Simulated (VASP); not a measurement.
# SiC2 (P-3m1) in VASP: single point with r2SCAN

Aim: the single point of SiC2 with r2SCAN.

Everything below comes from runs of VASP 6.6.1. Logs are shortened: lines on timing, memory, paths and dates and some standing lists are left out, and cuts for length are marked.

### Step 1. The cell of the first run

Symmetry: P-3m1, No. 164, trigonal system. The conventional cell has a = 2.923 Å, b = 2.923 Å, c = 7.414 Å, α = 90.00°, β = 90.00°, γ = 120.00°. Within 2.1 Å of C (site symmetry 3m) lie 4 C at 1.54 to 1.77 Å. C (site symmetry 3m) has 1 C at 1.54 Å and 3 Si at 1.83 Å within 2.1 Å. Si (site symmetry 3m) has 3 C at 1.83 Å and 1 Si at 2.39 Å within 2.4 Å.

### Step 2. Single point, r2SCAN

Contents of POSCAR:

```
SiC2
1.0
    2.9232701693      0.0000000000      0.0000000000
   -1.4616350847      2.5316262288      0.0000000000
    0.0000000000      0.0000000000      7.4136177446
C Si
4 2
Direct
    0.6666666667      0.3333333333      0.5367424683
    0.3333333333      0.6666666667      0.2555560122
    0.3333333333      0.6666666667      0.4632575317
    0.6666666667      0.3333333333      0.7444439878
    0.0000000000      0.0000000000      0.8389089478
    0.0000000000      0.0000000000      0.1610910522
```

Contents of INCAR.step1:

```
PREC = Accurate ; ENCUT = 1430
ISMEAR = -1 ; SIGMA = 0.02
LREAL = False ; LASPH = True
NELM = 120 ; NBANDS = 21
GGA = PE ; ALGO = Normal
EDIFF = 1E-5 ; LWAVE = True
LCHARG = False ; GGA_COMPAT = False
```

Contents of INCAR.step2:

```
PREC = Accurate ; ENCUT = 1430
EDIFF = 1E-6 ; ISMEAR = -1
SIGMA = 0.02 ; LREAL = False
LASPH = True ; NELM = 120
ALGO = Normal ; ISIF = 2
LWAVE = False ; LCHARG = True
METAGGA = R2SCAN ; LMIXTAU = True
LELF = True ; LVHAR = True
NBANDS = 21 ; ISTART = 1
GGA_COMPAT = False
```

Contents of KPOINTS:

```
Automatic mesh
0
Gamma
  12 12 4
```

Potentials or basis: VASP PAW PBE potentials, release 64 (C_h, Si).

Started as:

```sh
> cat potpaw_PBE.64/C_h/POTCAR potpaw_PBE.64/Si/POTCAR > POTCAR
> cp INCAR.step1 INCAR
> mpirun -np 1 vasp_std > vasp.out
> cp INCAR.step2 INCAR
> mpirun -np 1 vasp_std > vasp.out
```

OUTCAR:

```text
PREC = Accurate
   ENCUT = 1430
   EDIFF = 1E-6
   ISMEAR = -1
   LREAL = False
   LASPH = True
   NELM = 120
   ISIF = 2
   METAGGA = R2SCAN
   ISTART = 1

 ion  position               nearest neighbor table
   1  0.667  0.333  0.537-
   2  0.333  0.667  0.256-   6 1.83   6 1.83   6 1.83
   3  0.333  0.667  0.463-
   4  0.667  0.333  0.744-   5 1.83   5 1.83   5 1.83
   5  0.000  0.000  0.839-   4 1.83   4 1.83   4 1.83   6 2.39
   6  0.000  0.000  0.161-   2 1.83   2 1.83   2 1.83   5 2.39

  LATTYP: Found a hexagonal cell.
 ALAT       =     2.9232701693
 C/A-ratio  =     2.5360699885

  Lattice vectors:

 A1 = (   2.9232701693,   0.0000000000,   0.0000000000)
 A2 = (  -1.4616350847,   2.5316262288,   0.0000000000)
 A3 = (   0.0000000000,   0.0000000000,   7.4136177446)

Analysis of symmetry for initial positions (statically):
=====================================================================
 Subroutine PRICEL returns:
 Original cell was already a primitive cell.

 Routine SETGRP: Setting up the symmetry group for a
 hexagonal supercell.

 Subroutine GETGRP returns: Found 12 space group operations
 (whereof 12 operations were pure point group operations)
 out of a pool of 24 trial point group operations.

The static configuration has the point symmetry D_3d.

Analysis of symmetry for dynamics (positions and initial velocities):
=====================================================================
 Subroutine PRICEL returns:
 Original cell was already a primitive cell.

 Routine SETGRP: Setting up the symmetry group for a
 hexagonal supercell.

 Subroutine GETGRP returns: Found 12 space group operations
 (whereof 12 operations were pure point group operations)
 out of a pool of 24 trial point group operations.

The dynamic configuration has the point symmetry D_3d.

 Subroutine INISYM returns: Found 12 space group operations
 (whereof 12 operations are pure point group operations),
 and found     1 'primitive' translations

----------------------------------------------------------------------------------------

                                     Primitive cell

  volume of cell :      54.8654

  direct lattice vectors                    reciprocal lattice vectors
     2.923270169  0.000000000  0.000000000     0.342082648  0.197501509  0.000000000
    -1.461635085  2.531626229  0.000000000     0.000000000  0.395003018  0.000000000
     0.000000000  0.000000000  7.413617745     0.000000000  0.000000000  0.134886911

  length of vectors
     2.923270169  2.923270169  7.413617745     0.395003018  0.395003018  0.134886911

  position of ions in fractional coordinates (direct lattice)
     0.666666667  0.333333333  0.536742468
     0.333333333  0.666666667  0.255556012
     0.333333333  0.666666667  0.463257532
     0.666666667  0.333333333  0.744443988
     0.000000000  0.000000000  0.838908948
     0.000000000  0.000000000  0.161091052

  ion indices of the primitive-cell ions
   primitive index   ion index
                 1           1
                 2           2
                 3           3
                 4           4
                 5           5
                 6           6

----------------------------------------------------------------------------------------

 KPOINTS: Automatic mesh

Automatic generation of k-mesh.
 Grid dimensions read from file:
 generate k-points for:   12   12    4

 Generating k-lattice:

  Cartesian coordinates                     Fractional coordinates (reciprocal lattice)
     0.028506887  0.016458459  0.000000000     0.083333333  0.000000000  0.000000000
     0.000000000  0.032916918  0.000000000     0.000000000  0.083333333  0.000000000
     0.000000000  0.000000000  0.033721728     0.000000000  0.000000000  0.250000000

  Length of vectors
     0.032916918  0.032916918  0.033721728

  Shift w.r.t. Gamma in fractional coordinates (k-lattice)
     0.000000000  0.000000000  0.000000000

 Subroutine IBZKPT returns following result:
 ===========================================

 Found     69 irreducible k-points:

 Following reciprocal coordinates:
            Coordinates               Weight
  0.000000  0.000000  0.000000      1.000000
  0.083333 -0.000000  0.000000      6.000000
  0.166667 -0.000000  0.000000      6.000000
  0.250000  0.000000  0.000000      6.000000
  0.333333 -0.000000  0.000000      6.000000
  0.416667 -0.000000  0.000000      6.000000
[... 16 lines left out ...]
  0.166667 -0.000000  0.250000      6.000000
  0.000000  0.166667  0.250000      6.000000
 [... further k-points ...]
   k-points           NKPTS =     69   k-points in BZ     NKDIM =     69   number of bands    NBANDS=     21
   number of dos      NEDOS =    301   number of ions     NIONS =      6
   total plane-waves  NPLWV = 124416
   dimension x,y,z NGX =    36 NGY =   36 NGZ =   96
   dimension x,y,z NGXF=    72 NGYF=   72 NGZF=  192
   ions per type =               4   2
   NGX,Y,Z   is equivalent  to a cutoff of  20.47, 20.47, 21.53 a.u.
   NGXF,Y,Z  is equivalent  to a cutoff of  40.95, 40.95, 43.05 a.u.
 SYSTEM =  unknown system
   PREC   = accura    normal or accurate (medium, high low for compatibility)
   ISTART =      1    job   : 0-new  1-cont  2-samecut
   ICHARG =      0    charge: 1-file 2-atom 10-const
   ISPIN  =      1    spin polarized calculation?
   LNONCOLLINEAR =      F non collinear calculations
   LSORBIT =      F    spin-orbit coupling
   LASPH  =      T    aspherical Exc in radial PAW
   ENCUT  = 1430.0 eV 105.10 Ry   10.25 a.u.   9.01  9.01 22.86*2*pi/ulx,y,z
   NELM   =    120;   NELMIN=  2; NELMDL=  0     # of ELM steps
   EDIFF  = 0.1E-05   stopping-criterion for ELM
   LREAL  =      F    real-space projection
[... 7 lines left out ...]
   TEBEG  =    0.0;   TEEND  =   0.0 temperature during run
   PSTRESS=    0.0 pullay stress
   NELECT =      24.0000    total number of electrons
   NUPDOWN=      -1.0000    fix difference up-down
   EMIN   =  10.00;   EMAX   =-10.00  energy-range for DOS
   EFERMI =   0.00;   METHOD = LEGACY
   ISMEAR =    -1;   SIGMA  =   0.02  broadening in eV -4-tet -1-fermi 0-gaus
   EFERMI_NEDOS =   21; number of points for ismear=-14 and -15
   IALGO  =     38    algorithm
   IMIX   =      4    mixing-type and parameters
     AMIX     =   0.40;   BMIX     =  1.00
     AMIX_MAG =   1.60;   BMIX_MAG =  1.00
  volume/ion in A,a.u.               =       9.14        61.71
  Fermi-wavevector in a.u.,A,eV,Ry     =   1.242736  2.348431 21.012751  1.544394
  Thomas-Fermi vector in A             =   2.377078
   LORBIT       =      0    0 simple, 1 ext, 2 COOP (PROOUT), +10 PAW based schemes
   METAGGA = R2SCAN    functional components
   LHFCALC =     F    Hartree Fock is set to
   AEXX    =    0.0000 exact exchange contribution
   IVDW    =     0    specifies the selected vdW correction
   LEPSILON=     F    determine dielectric tensor
   LRPA    =     F    only Hartree local field effects (RPA)
 non-spin polarized calculation
  energy-cutoff  :     1430.00
  volume of cell :       54.87
 maximum number of plane-waves:      6786
   NGX = 17   NGY = 17   NGZ = 45

 number of electron      24.0000000 magnetization

 Free energy of the ion-electron system (eV)
  ---------------------------------------------------
  ext. energy  EPLUGINS =         0.00000000
  ---------------------------------------------------
  free energy    TOTEN  =       -54.86887107 eV

  energy without entropy =      -54.86887105  energy(sigma->0) =      -54.86887106

 E-fermi :   9.7529     XC(G=0): -12.2945

 val. band max:        9.4934470907   @ k =   0.0000   0.0000   0.0000
 cond. band min:       9.9977177641   @ k =   0.5000   0.0000   0.0000
 fundamental gap:      0.5042706734
 Fermi energy:         9.7529257638

 k-point     1 :       0.0000    0.0000    0.0000
  band No.  band energies     occupation
      1      -9.7484      2.00000
      2      -7.5026      2.00000
      3      -5.7516      2.00000
      4      -0.0897      2.00000
      5       1.4547      2.00000
      6       5.9501      2.00000
[... 13 lines left out ...]
     20      17.0755      0.00000
     21      18.0827      0.00000

 k-point     2 :       0.0833   -0.0000    0.0000
  band No.  band energies     occupation
      1      -9.6204      2.00000
      2      -7.3794      2.00000
      3      -5.6127      2.00000
      4      -0.0204      2.00000
      5       1.5432      2.00000
      6       5.2627      2.00000
[... 13 lines left out ...]
     20      17.4178      0.00000
     21      17.8675      0.00000

 k-point     3 :       0.1667   -0.0000    0.0000
  band No.  band energies     occupation
      1      -9.2405      2.00000
      2      -7.0185      2.00000
      3      -5.1998      2.00000
      4       0.1346      2.00000
      5       1.7631      2.00000
      6       3.8117      2.00000
[... 13 lines left out ...]
     20      17.4884      0.00000
     21      18.4431      0.00000

 k-point     4 :       0.2500    0.0000    0.0000
  band No.  band energies     occupation
      1      -8.6239      2.00000
      2      -6.4532      2.00000
      3      -4.5255      2.00000
      4       0.0969      2.00000
      5       1.7900      2.00000
      6       2.5877      2.00000
[... 13 lines left out ...]
     20      17.4559      0.00000
     21      19.3948      0.00000

 k-point     5 :       0.3333   -0.0000    0.0000
  band No.  band energies     occupation
      1      -7.8075      2.00000
      2      -5.7795      2.00000
      3      -3.6256      2.00000
      4      -0.6577      2.00000
      5       1.0271      2.00000
      6       2.2310      2.00000
[... 13 lines left out ...]
     20      17.6886      0.00000
     21      19.4551      0.00000
[... 382 lines left out ...]
     20      17.3711      0.00000
     21      17.8776      0.00000

 k-point    22 :       0.0000    0.0833    0.2500
  band No.  band energies     occupation
      1      -9.5751      2.00000
      2      -7.6447      2.00000
      3      -5.1284      2.00000
      4      -1.1321      2.00000
      5       2.9136      2.00000
      6       5.2454      2.00000
[... 13 lines left out ...]
     20      17.3825      0.00000
     21      17.7528      0.00000

 k-point    23 :       0.1667   -0.0000    0.2500
  band No.  band energies     occupation
      1      -9.1971      2.00000
      2      -7.2698      2.00000
      3      -4.7285      2.00000
      4      -0.8964      2.00000
      5       2.8657      2.00000
      6       3.9717      2.00000
[... 13 lines left out ...]
     20      17.4967      0.00000
     21      18.4055      0.00000

 k-point    24 :       0.0000    0.1667    0.2500
  band No.  band energies     occupation
      1      -9.1976      2.00000
      2      -7.2668      2.00000
      3      -4.7374      2.00000
      4      -0.8762      2.00000
      5       2.9595      2.00000
      6       3.7726      2.00000
[... 13 lines left out ...]
     20      17.6292      0.00000
     21      18.3781      0.00000

 [... further k-points ...]
[... 5 lines left out ...]
  --------------------------------------------------------------------------------------
  -------------------------------------------------------------------------------------
  Total       -0.0961258     -0.0961258     -0.2278752      0.0000000      0.0000000      0.0000000
  in kB       -2.8070599     -2.8070599     -6.6544012      0.0000000      0.0000000      0.0000000
  external PRESSURE =      -4.0895070 kB  Pullay stress =       0.0000000 kB

 VOLUME and BASIS-vectors are now :
 -----------------------------------------------------------------------------
  energy-cutoff  :     1430.00
  volume of cell :       54.87
      direct lattice vectors                 reciprocal lattice vectors
     2.923270169  0.000000000  0.000000000     0.342082648  0.197501509  0.000000000
    -1.461635085  2.531626229  0.000000000     0.000000000  0.395003018  0.000000000
     0.000000000  0.000000000  7.413617745     0.000000000  0.000000000  0.134886911

 POSITION                                       TOTAL-FORCE (eV/Angst)
 -----------------------------------------------------------------------------------
      1.46164      0.84388      3.97920         0.000000      0.000000      0.019030
     -0.00000      1.68775      1.89459        -0.000000      0.000000     -0.028944
     -0.00000      1.68775      3.43441         0.000000     -0.000000     -0.019030
      1.46164      0.84388      5.51902        -0.000000     -0.000000      0.028944
      0.00000      0.00000      6.21935         0.000000      0.000000     -0.023709
      0.00000      0.00000      1.19427         0.000000      0.000000      0.023709
 -----------------------------------------------------------------------------------
    total drift:                                0.000000      0.000000     -0.000000

  FREE ENERGIE OF THE ION-ELECTRON SYSTEM (eV)
  ---------------------------------------------------
  free  energy   TOTEN  =       -54.8688710735 eV

  energy  without entropy=      -54.8688710459  energy(sigma->0) =      -54.86887106
```

Run time: 8 min. Hardware: 1 thread of Intel Xeon 6975P-C (Granite Rapids), shared host; peak memory 0.56 GiB.

Results:

* Free energy: -54.8689 eV
* Pressure: -0.4 GPa
* Largest force: 0.029 eV/Å
* Band gap on the k mesh: 0.50 eV (least direct gap 2.56 eV)

Forces on the atoms (eV/Å):
```
C    0.000  0.000  0.019
C    0.000  0.000 -0.029
C    0.000  0.000 -0.019
C    0.000  0.000  0.029
Si   0.000  0.000 -0.024
Si   0.000  0.000  0.024
```

Caveat: the PAW data sets were made with another functional, which shifts forces and pressure a little.
